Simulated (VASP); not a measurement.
# Ga16SbAs15 (a cell with a defect) in VASP: notebook

Ga16SbAs15 (a cell with a defect) is run at these levels: PBE; tasks: single point.

All numbers are computed with VASP 6.6.1; they aren't measurements. Logs are shortened: lines on timing, memory, paths and dates and some standing lists are left out, and cuts for length are marked.

**1. The cell of the first run**

The cell holds a defect, 32 atoms: a = 9.812 Å, b = 9.812 Å, c = 9.812 Å, α = 109.47°, β = 109.47°, γ = 109.47°.

**2. Single point, PBE**

Input file INCAR:

```
ALGO     = Normal         # electronic algorithm
EDIFF    = 1E-6           # SCF threshold, eV
ENCUT    = 400            # plane-wave cutoff, eV
GGA      = PE             # functional
GGA_COMPAT= F            
ISIF     = 2              # what is computed and relaxed
ISMEAR   = 0              # smearing method
LASPH    = T              # aspherical terms in the spheres
LCHARG   = F              # write CHGCAR
LREAL    = Auto         
LWAVE    = F              # write WAVECAR
NBANDS   = 166            # bands
NELM     = 120            # most SCF steps
PREC     = Accurate       # precision mode
SIGMA    = 0.01           # smearing width, eV
```

Input file KPOINTS:

```
Automatic mesh
0
Gamma
  1 1 1
  0.25 0.25 0.25
```

Input file POSCAR:

```
Ga16SbAs15
1.0
   -5.6649742000      5.6649742000     -5.6649742000
    5.6649742000      5.6649742000      5.6649742000
    5.6649742000     -5.6649742000     -5.6649742000
Ga As Sb
16 15 1
Direct
   -0.0126669309     -0.0126669309     -0.0126669309
   -0.0011264427      0.2500000000      0.7511091712
    0.0022356140      0.5011264427      0.5011264427
   -0.0011264427      0.7511091712      0.2500000000
    0.2500000000     -0.0011264427      0.7511091712
    0.2500000000      0.2500000000      0.5126669309
    0.2500000000      0.5126669309      0.2500000000
    0.2500000000      0.7511091712     -0.0011264427
    0.5011264427      0.0022356140      0.5011264427
    0.5126669309      0.2500000000      0.2500000000
    0.5011264427      0.5011264427      0.0022356140
    0.4977643860      0.7488908288      0.7488908288
    0.7511091712     -0.0011264427      0.2500000000
    0.7511091712      0.2500000000     -0.0011264427
    0.7488908288      0.4977643860      0.7488908288
    0.7488908288      0.7488908288      0.4977643860
   -0.0020315864     -0.0020315864      0.7459203917
   -0.0020480218      0.2500000000      0.5020315864
   -0.0020480218      0.5020315864      0.2500000000
   -0.0020315864      0.7459203917     -0.0020315864
    0.2500000000     -0.0020480218      0.5020315864
    0.2500000000      0.5020315864     -0.0020480218
    0.2500000000      0.7500000000      0.7500000000
    0.5020315864     -0.0020480218      0.2500000000
    0.5020315864      0.2500000000     -0.0020480218
    0.5020480218      0.5020480218      0.7540796083
    0.5020480218      0.7540796083      0.5020480218
    0.7459203917     -0.0020315864     -0.0020315864
    0.7500000000      0.2500000000      0.7500000000
    0.7540796083      0.5020480218      0.5020480218
    0.7500000000      0.7500000000      0.2500000000
    0.2500000000      0.2500000000      0.2500000000
```

Potentials or basis: VASP PAW PBE potentials, release 64 (Ga_d, As, Sb).

Launch:

```bash
> cat potpaw_PBE.64/Ga_d/POTCAR potpaw_PBE.64/As/POTCAR potpaw_PBE.64/Sb/POTCAR > POTCAR
> mpirun -np 1 vasp_std > vasp.out
```

OUTCAR:

```text
EDIFF = 1E-6
   ENCUT = 400
   GGA = PE
   ISIF = 2
   ISMEAR = 0
   LASPH = T
   LREAL = Auto
   NELM = 120
   PREC = Accurate

 ion  position               nearest neighbor table
   1  0.987  0.987  0.987-  17 2.44  20 2.44  28 2.44  32 2.58
   2  0.999  0.250  0.751-  29 2.44  18 2.44  17 2.45  22 2.45
   3  0.002  0.501  0.501-  23 2.44  30 2.44  18 2.45  19 2.45
   4  0.999  0.751  0.250-  31 2.44  19 2.44  20 2.45  21 2.45
   5  0.250  0.999  0.751-  23 2.44  21 2.44  17 2.45  25 2.45
   6  0.250  0.250  0.513-  18 2.44  21 2.44  26 2.44  32 2.58
[... 24 lines left out ...]
  31  0.750  0.750  0.250-  16 2.44  11 2.44  13 2.44   4 2.44
  32  0.250  0.250  0.250-   1 2.58   6 2.58   7 2.58  10 2.58

  LATTYP: Found a body centered cubic cell.
 ALAT       =    11.3299484000

  Lattice vectors:

 A1 = (  -5.6649742000,   5.6649742000,  -5.6649742000)
 A2 = (   5.6649742000,   5.6649742000,   5.6649742000)
 A3 = (   5.6649742000,  -5.6649742000,  -5.6649742000)

Analysis of symmetry for initial positions (statically):
=====================================================================
 Subroutine PRICEL returns:
 Original cell was already a primitive cell.

 Routine SETGRP: Setting up the symmetry group for a
 body centered cubic supercell.

 Subroutine GETGRP returns: Found 24 space group operations
 (whereof  6 operations were pure point group operations)
 out of a pool of 48 trial point group operations.

The static configuration has the point symmetry C_3v.
 The point group associated with its full space group is T_d .

Analysis of symmetry for dynamics (positions and initial velocities):
=====================================================================
 Subroutine PRICEL returns:
 Original cell was already a primitive cell.

 Routine SETGRP: Setting up the symmetry group for a
 body centered cubic supercell.

 Subroutine GETGRP returns: Found 24 space group operations
 (whereof  6 operations were pure point group operations)
 out of a pool of 48 trial point group operations.

The dynamic configuration has the point symmetry C_3v.
 The point group associated with its full space group is T_d .

 Subroutine INISYM returns: Found 24 space group operations
 (whereof  6 operations are pure point group operations),
 and found     1 'primitive' translations

----------------------------------------------------------------------------------------

                                     Primitive cell

  volume of cell :     727.1999

  direct lattice vectors                    reciprocal lattice vectors
    -5.664974200  5.664974200 -5.664974200     0.000000000  0.088261655 -0.088261655
     5.664974200  5.664974200  5.664974200     0.088261655  0.088261655  0.000000000
     5.664974200 -5.664974200 -5.664974200     0.088261655  0.000000000 -0.088261655

  length of vectors
     9.812023138  9.812023138  9.812023138     0.124820830  0.124820830  0.124820830

  position of ions in fractional coordinates (direct lattice)
     0.987333069  0.987333069  0.987333069
     0.998873557  0.250000000  0.751109171
     0.002235614  0.501126443  0.501126443
     0.998873557  0.751109171  0.250000000
     0.250000000  0.998873557  0.751109171
     0.250000000  0.250000000  0.512666931
[... 24 lines left out ...]
     0.750000000  0.750000000  0.250000000
     0.250000000  0.250000000  0.250000000

  ion indices of the primitive-cell ions
   primitive index   ion index
                 1           1
                 2           2
                 3           3
                 4           4
                 5           5
                 6           6
[... 24 lines left out ...]
                31          31
                32          32

----------------------------------------------------------------------------------------

 KPOINTS: Automatic mesh

Automatic generation of k-mesh.
 Grid dimensions read from file:
 generate k-points for:    1    1    1

 Generating k-lattice:

  Cartesian coordinates                     Fractional coordinates (reciprocal lattice)
     0.000000000  0.088261655 -0.088261655     1.000000000  0.000000000  0.000000000
     0.088261655  0.088261655  0.000000000     0.000000000  1.000000000  0.000000000
     0.088261655  0.000000000 -0.088261655     0.000000000  0.000000000  1.000000000

  Length of vectors
     0.124820830  0.124820830  0.124820830

  Shift w.r.t. Gamma in fractional coordinates (k-lattice)
     0.250000000  0.250000000  0.250000000

 Subroutine IBZKPT returns following result:
 ===========================================

 Found      1 irreducible k-points:

 Following reciprocal coordinates:
            Coordinates               Weight
  0.250000  0.250000  0.250000      2.000000
   k-points           NKPTS =      1   k-points in BZ     NKDIM =      1   number of bands    NBANDS=    166
   number of dos      NEDOS =    301   number of ions     NIONS =     32
   total plane-waves  NPLWV = 262144
   dimension x,y,z NGX =    64 NGY =   64 NGZ =   64
   dimension x,y,z NGXF=   128 NGYF=  128 NGZF=  128
   ions per type =              16  15   1
   NGX,Y,Z   is equivalent  to a cutoff of  10.84, 10.84, 10.84 a.u.
   NGXF,Y,Z  is equivalent  to a cutoff of  21.69, 21.69, 21.69 a.u.
 SYSTEM =  unknown system
   PREC   = accura    normal or accurate (medium, high low for compatibility)
   ISTART =      0    job   : 0-new  1-cont  2-samecut
   ICHARG =      2    charge: 1-file 2-atom 10-const
   ISPIN  =      1    spin polarized calculation?
   LNONCOLLINEAR =      F non collinear calculations
   LSORBIT =      F    spin-orbit coupling
   LASPH  =      T    aspherical Exc in radial PAW
   ENCUT  =  400.0 eV  29.40 Ry    5.42 a.u.  16.00 16.00 16.00*2*pi/ulx,y,z
   NELM   =    120;   NELMIN=  2; NELMDL= -5     # of ELM steps
   EDIFF  = 0.1E-05   stopping-criterion for ELM
   LREAL  =      T    real-space projection
   EDIFFG = 0.1E-04   stopping-criterion for IOM
   NSW    =      0    number of steps for IOM
   IBRION =     -1    ionic relax: 0-MD 1-quasi-New 2-CG
   NFREE  =      0    steps in history (QN), initial steepest desc. (CG)
   ISIF   =      2    stress and relaxation
   ISYM   =      2    0-nonsym 1-usesym 2-fastsym
   POTIM  = 0.5000    time-step for ionic-motion
   TEBEG  =    0.0;   TEEND  =   0.0 temperature during run
   PSTRESS=    0.0 pullay stress
   NELECT =     288.0000    total number of electrons
   NUPDOWN=      -1.0000    fix difference up-down
   EMIN   =  10.00;   EMAX   =-10.00  energy-range for DOS
   EFERMI =   0.00;   METHOD = LEGACY
   ISMEAR =     0;   SIGMA  =   0.01  broadening in eV -4-tet -1-fermi 0-gaus
   EFERMI_NEDOS =   21; number of points for ismear=-14 and -15
   IALGO  =     38    algorithm
   IMIX   =      4    mixing-type and parameters
     AMIX     =   0.40;   BMIX     =  1.00
     AMIX_MAG =   1.60;   BMIX_MAG =  1.00
  volume/ion in A,a.u.               =      22.72       153.36
  Fermi-wavevector in a.u.,A,eV,Ry     =   1.202230  2.271886 19.665290  1.445358
  Thomas-Fermi vector in A             =   2.338018
   LORBIT       =      0    0 simple, 1 ext, 2 COOP (PROOUT), +10 PAW based schemes
   GGA     = PE    functional components
   LHFCALC =     F    Hartree Fock is set to
   AEXX    =    0.0000 exact exchange contribution
   IVDW    =     0    specifies the selected vdW correction
   LEPSILON=     F    determine dielectric tensor
   LRPA    =     F    only Hartree local field effects (RPA)
 non-spin polarized calculation
 Gauss-broadening in eV      SIGMA  =   0.01
  energy-cutoff  :      400.00
  volume of cell :      727.20
 maximum number of plane-waves:     13172
 NGX is ok and might be reduce to    64
   NGX = 31   NGY = 31   NGZ = 31

 number of electron     288.0000042 magnetization

 Free energy of the ion-electron system (eV)
  ---------------------------------------------------
  ext. energy  EPLUGINS =         0.00000000
  ---------------------------------------------------
  free energy    TOTEN  =      -128.19126107 eV

  energy without entropy =     -128.19126107  energy(sigma->0) =     -128.19126107

 E-fermi :   3.6622     XC(G=0):  -9.5738

 val. band max:        3.5971732090   @ k =   0.2500   0.2500   0.2500
 cond. band min:       5.4931037828   @ k =   0.2500   0.2500   0.2500
 fundamental gap:      1.8959305739
 Fermi energy:         3.6622379947

 k-point     1 :       0.2500    0.2500    0.2500
  band No.  band energies     occupation
      1     -10.8529      2.00000
      2     -10.8529      2.00000
      3     -10.8529      2.00000
      4     -10.8423      2.00000
      5     -10.8423      2.00000
      6     -10.8423      2.00000
[... 148 lines left out ...]
    155       6.3288      0.00000
    156       6.3288      0.00000
 [bands above 156 left out]

------------------------ aborting loop because EDIFF is reached ----------------------------------------

  FORCE on cell =-STRESS in cart. coord.  units (eV):
  Direction    XX          YY          ZZ          XY          YZ          ZX
  --------------------------------------------------------------------------------------
  -------------------------------------------------------------------------------------
  Total       19.1682629     19.1682629     19.1682629      0.0000000      0.0000000      0.0000000
  in kB       42.2317949     42.2317949     42.2317949      0.0000000      0.0000000      0.0000000
  external PRESSURE =      42.2317949 kB  Pullay stress =       0.0000000 kB

 VOLUME and BASIS-vectors are now :
 -----------------------------------------------------------------------------
  energy-cutoff  :      400.00
  volume of cell :      727.20
      direct lattice vectors                 reciprocal lattice vectors
    -5.664974200  5.664974200 -5.664974200     0.000000000  0.088261655 -0.088261655
     5.664974200  5.664974200  5.664974200     0.088261655  0.088261655  0.000000000
     5.664974200 -5.664974200 -5.664974200     0.088261655  0.000000000 -0.088261655

 POSITION                                       TOTAL-FORCE (eV/Angst)
 -----------------------------------------------------------------------------------
      5.59322      5.59322     -5.59322        -0.022215     -0.022215      0.022215
      0.01266      2.81982     -8.49736        -0.002239      0.002239      0.005761
      5.66507      0.01266     -0.01266         0.005761     -0.002239      0.002239
      0.01266      8.49736     -2.81982        -0.002239     -0.005761     -0.002239
      8.49736      2.81982     -0.01266        -0.005761      0.002239      0.002239
      2.90424     -0.07176     -2.90424         0.022215     -0.022215     -0.022215
[... 24 lines left out ...]
      1.41624      7.08122     -1.41624         0.000000     -0.000000     -0.000000
      1.41624      1.41624     -1.41624         0.000000     -0.000000     -0.000000
 -----------------------------------------------------------------------------------
    total drift:                               -0.000097     -0.000141      0.000097

  FREE ENERGIE OF THE ION-ELECTRON SYSTEM (eV)
  ---------------------------------------------------
  free  energy   TOTEN  =      -128.1912610748 eV

  energy  without entropy=     -128.1912610748  energy(sigma->0) =     -128.19126107
```

Wall time 7.7 min (1 thread of AMD EPYC 7R13, shared host); peak memory 0.54 GiB.

What came out:

| Property | Result |
| --- | --- |
| Free energy | -128.1913 eV |
| Pressure | 4.2 GPa |
| Largest force | 0.038 eV/Å |
| Band gap on the k mesh | 1.90 eV |

Forces in eV/Å, atoms in the order of the input:
```
Ga  -0.022 -0.022  0.022
Ga  -0.002  0.002  0.006
Ga   0.006 -0.002  0.002
Ga  -0.002 -0.006 -0.002
Ga  -0.006  0.002  0.002
Ga   0.022 -0.022 -0.022
Ga   0.022  0.022  0.022
Ga  -0.006 -0.002 -0.002
Ga  -0.002 -0.002 -0.006
Ga  -0.022  0.022 -0.022
Ga  -0.002  0.006  0.002
Ga   0.006  0.002 -0.002
Ga   0.002 -0.006  0.002
Ga   0.002 -0.002  0.006
Ga   0.002  0.002 -0.006
Ga   0.002  0.006 -0.002
As   0.000 -0.008  0.000
As   0.000  0.000 -0.008
As   0.000  0.008  0.000
As   0.000  0.000  0.008
As   0.008  0.000  0.000
As   0.008  0.000  0.000
As   0.000  0.000  0.000
As   0.000  0.008  0.000
As   0.000  0.000 -0.008
As   0.000 -0.008  0.000
As   0.000  0.000  0.008
As  -0.008  0.000  0.000
As   0.000  0.000  0.000
As  -0.008  0.000  0.000
As   0.000  0.000  0.000
Sb   0.000  0.000  0.000
```

Caveat: the k points lie up to 0.78 Å⁻¹ apart; spin-orbit coupling is left out, which moves the levels of the heavy elements.

**3. Single point, PBE**

Input file INCAR:

```
SYSTEM = Ga16SbAs15
PREC = Accurate
ENCUT = 400
EDIFF = 1E-6
ISMEAR = 0
SIGMA = 0.01
LREAL = Auto
LASPH = .TRUE.
NELM = 120
ALGO = Normal
ISIF = 2
LWAVE = .FALSE.
LCHARG = .FALSE.
GGA = PE
NBANDS = 166
GGA_COMPAT = .FALSE.
```

KPOINTS is that of step 2.

Changes to POSCAR since step 2:

```diff
@@ -2,5 +2,5 @@
 1.0
-   -5.6649742000      5.6649742000     -5.6649742000
-    5.6649742000      5.6649742000      5.6649742000
-    5.6649742000     -5.6649742000     -5.6649742000
+   -5.6649742041      5.6649742041     -5.6649742041
+    5.6649742041      5.6649742041      5.6649742041
+    5.6649742041     -5.6649742041     -5.6649742041
 Ga As Sb
```

Potentials or basis: VASP PAW PBE potentials, release 64 (Ga_d, As, Sb).

Launch:

```bash
> cat potpaw_PBE.64/Ga_d/POTCAR potpaw_PBE.64/As/POTCAR potpaw_PBE.64/Sb/POTCAR > POTCAR
> mpirun -np 1 vasp_std > vasp.out
```

OUTCAR:

```text
SYSTEM = Ga16SbAs15
   PREC = Accurate
   ENCUT = 400
   EDIFF = 1E-6
   ISMEAR = 0
   LREAL = Auto
   LASPH = .TRUE.
   NELM = 120
   ISIF = 2
   GGA = PE

 ion  position               nearest neighbor table
   1  0.987  0.987  0.987-  17 2.44  20 2.44  28 2.44  32 2.58
   2  0.999  0.250  0.751-  29 2.44  18 2.44  17 2.45  22 2.45
   3  0.002  0.501  0.501-  23 2.44  30 2.44  18 2.45  19 2.45
   4  0.999  0.751  0.250-  31 2.44  19 2.44  20 2.45  21 2.45
   5  0.250  0.999  0.751-  23 2.44  21 2.44  17 2.45  25 2.45
   6  0.250  0.250  0.513-  21 2.44  18 2.44  26 2.44  32 2.58
[... 422 lines left out ...]
  Total       19.1682617     19.1682617     19.1682617     -0.0000000      0.0000000      0.0000000
  in kB       42.2317921     42.2317921     42.2317921     -0.0000000      0.0000000      0.0000000
  external PRESSURE =      42.2317921 kB  Pullay stress =       0.0000000 kB

 VOLUME and BASIS-vectors are now :
 -----------------------------------------------------------------------------
  energy-cutoff  :      400.00
  volume of cell :      727.20
      direct lattice vectors                 reciprocal lattice vectors
    -5.664974204  5.664974204 -5.664974204     0.000000000  0.088261655 -0.088261655
     5.664974204  5.664974204  5.664974204     0.088261655  0.088261655  0.000000000
     5.664974204 -5.664974204 -5.664974204     0.088261655  0.000000000 -0.088261655

 POSITION                                       TOTAL-FORCE (eV/Angst)
 -----------------------------------------------------------------------------------
      5.59322      5.59322     -5.59322        -0.022215     -0.022215      0.022215
      0.01266      2.81982     -8.49736        -0.002239      0.002239      0.005761
      5.66507      0.01266     -0.01266         0.005761     -0.002239      0.002239
      0.01266      8.49736     -2.81982        -0.002239     -0.005761     -0.002239
      8.49736      2.81982     -0.01266        -0.005761      0.002239      0.002239
      2.90424     -0.07176     -2.90424         0.022215     -0.022215     -0.022215
[... 24 lines left out ...]
      1.41624      7.08122     -1.41624        -0.000000     -0.000000      0.000000
      1.41624      1.41624     -1.41624        -0.000000     -0.000000      0.000000
 -----------------------------------------------------------------------------------
    total drift:                               -0.000097     -0.000141      0.000097

  FREE ENERGIE OF THE ION-ELECTRON SYSTEM (eV)
  ---------------------------------------------------
  free  energy   TOTEN  =      -128.1912611164 eV

  energy  without entropy=     -128.1912611164  energy(sigma->0) =     -128.19126112
```

Run time: 6.4 min. Hardware: 1 thread of AMD EPYC 7R13, shared host; peak memory 0.54 GiB.

Results:

| Property | Result |
| --- | --- |
| Free energy | -128.1913 eV |
| Pressure | 4.2 GPa |
| Largest force | 0.038 eV/Å |
| Band gap on the k mesh | 1.90 eV |

Forces on the atoms (eV/Å):
```
Ga  -0.022 -0.022  0.022
Ga  -0.002  0.002  0.006
Ga   0.006 -0.002  0.002
Ga  -0.002 -0.006 -0.002
Ga  -0.006  0.002  0.002
Ga   0.022 -0.022 -0.022
Ga   0.022  0.022  0.022
Ga  -0.006 -0.002 -0.002
Ga  -0.002 -0.002 -0.006
Ga  -0.022  0.022 -0.022
Ga  -0.002  0.006  0.002
Ga   0.006  0.002 -0.002
Ga   0.002 -0.006  0.002
Ga   0.002 -0.002  0.006
Ga   0.002  0.002 -0.006
Ga   0.002  0.006 -0.002
As   0.000 -0.008  0.000
As   0.000  0.000 -0.008
As   0.000  0.008  0.000
As   0.000  0.000  0.008
As   0.008  0.000  0.000
As   0.008  0.000  0.000
As   0.000  0.000  0.000
As   0.000  0.008  0.000
As   0.000  0.000 -0.008
As   0.000 -0.008  0.000
As   0.000  0.000  0.008
As  -0.008  0.000  0.000
As   0.000  0.000  0.000
As  -0.008  0.000  0.000
As   0.000  0.000  0.000
Sb   0.000  0.000  0.000
```

Caveat: the k points lie up to 0.78 Å⁻¹ apart; spin-orbit coupling is left out, which moves the levels of the heavy elements.
